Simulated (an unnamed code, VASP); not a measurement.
# Be5H: VASP beside the unnamed code

Contents of INCAR:

```
SYSTEM = Be5H
ALGO = Normal
EDIFF = 1E-7
EDIFFG = -0.04
ENCUT = 600
GGA = PE
IBRION = 2
ISIF = 3
ISMEAR = 0
LASPH = .True.
LCHARG = .False.
LREAL = .False.
LWAVE = .False.
NELM = 80
NSW = 90
PREC = Accurate
SIGMA = 0.1
```

KPOINTS

```
k-points
0
Gamma
  6 6 6
  0 0 0
```

The input POSCAR:

```
Be5H
1.0
   -1.9139934800      1.9139934800      3.0093261400
    1.9139934800     -1.9139934800      3.0093261400
    1.9139934800      1.9139934800     -3.0093261400
Be H
5 1
Direct
    0.5000000000      0.0000000000      0.5000000000
    0.0000000000      0.5000000000      0.5000000000
    0.5000000000      0.5000000000      0.0000000000
    0.7500000000      0.2500000000      0.5000000000
    0.2500000000      0.7500000000      0.5000000000
    0.0000000000      0.0000000000      0.0000000000
```

Input for the unnamed code:

```yaml
crystal:
  lattice:
    - [-1.91399348, 1.91399348, 3.00932614]
    - [1.91399348, -1.91399348, 3.00932614]
    - [1.91399348, 1.91399348, -3.00932614]
  atoms:
    - { symbol: Be, position: [0.5, 0.0, 0.5] }
    - { symbol: Be, position: [0.0, 0.5, 0.5] }
    - { symbol: Be, position: [0.5, 0.5, 0.0] }
    - { symbol: Be, position: [0.75, 0.25, 0.5] }
    - { symbol: Be, position: [0.25, 0.75, 0.5] }
    - { symbol: H, position: [0.0, 0.0, 0.0] }
basis:
  ecutwfc: 420
kpoints:
  mp_grid: { grid: [6, 6, 6] }
hamiltonian:
  xc: pbe
scf:
  occupations: { method: gaussian, width: 0.1 }
  lower_state_search: "off"
output:
  forces: true
  stress: true
  eigenvalues: true
relax:
  adjacent_minimum: "off"
  f_tol: 0.04
  max_steps: 70
  cell: { stress_tol: 0.4 }
```

Alike in both runs: task relaxation of cell and atoms; functional PBE; k mesh 6 × 6 × 6; occupations gaussian, width 0.1 eV; no spin polarisation.

```csv
,VASP,unnamed code
version,VASP 6.6.1,unnamed code
potentials or method,"VASP PAW PBE potentials, release 64 (Be, H), cutoff 600 eV","scalar-relativistic, plane waves, PAW"
valence electrons in the cell,11,11
```

|  | VASP | unnamed code | unnamed code less VASP |
| --- | --- | --- | --- |
| gap on the k mesh at the Fermi level, each at its own relaxed structure (eV) | none | none | - |
| relaxed volume (Å³/atom) | 9.74 | 9.75 | +0.012 |
| relaxed cell length with the largest relative difference (Å) | 4.869 | 4.874 | +0.0048 |

A gap of «none» marks a metal or a gap that the smearing closes.

The k mesh is coarse, so the values compare programs but aren't converged. Noted on VASP's run: the volume moved by over 15 %.

Run times:

|  | VASP | unnamed code |
| --- | --- | --- |
| wall time | not given | 6.2 s |
| run on | 1 core | 1 thread |
| processor | Intel Xeon 6975P-C (Granite Rapids) | AMD EPYC 9R45 (Zen 5) |
| launch command | `mpirun -np 1 vasp_std > vasp.out` | `dft run input.yaml --threads 1 --pin off --max-ram 2560MiB --backend cpu --events-out ev --progress --plain --runs-dir out` |

Each run was timed once on a shared host, so it is rough. The unnamed code's time covers its whole relaxation, of 12 steps. The unnamed code was a development build.
